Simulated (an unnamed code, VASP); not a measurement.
# Au in VASP and in the unnamed code

```
Au
1.0
     2.86261    0.00000    0.00000
    -1.43130    2.47909    0.00000
     0.00000    0.00000   25.34920
Au
5
Direct
  0.83333 0.16667 0.31539
  0.16667 0.83333 0.40811
  0.50000 0.50000 0.50000
  0.83333 0.16667 0.59189
  0.16667 0.83333 0.68461
```

Alike in both runs: functional LDA; k mesh 13 × 13 × 1; occupations fermi-dirac, width 0.05 eV; no spin polarisation.

The unnamed code relaxed the structure, and its values are those at the end. VASP's run is a single point on that final structure, the one shown.

```csv
,VASP,unnamed code
version,VASP 6.6.1,unnamed code
potentials or method,"VASP PAW LDA potentials, release 64 (Au), cutoff 520 eV","all-electron LAPW, scalar-relativistic"
```

```csv
,VASP,unnamed code,unnamed code less VASP
rms of the force components (eV/Å),0.009,0.001,-0.0077
```

LDA's correlation is that of Perdew and Zunger in VASP and of Perdew and Wang (1992) in the unnamed code. The unnamed code ran all-electron here, and VASP with PAW potentials.

Spin-orbit coupling is off throughout.

How long it took:

- unnamed code: 203 s of wall time on 2 threads of an Arm Neoverse V2, started by `dft run input.yaml --threads 2 --pin off --max-ram 4096MiB --backend cpu --events-out ev --progress --plain --runs-dir out`.

Each run was timed once on a host shared with other jobs, which can slow it. The unnamed code's time covers its whole relaxation, of 2 steps. The unnamed code was a development build.
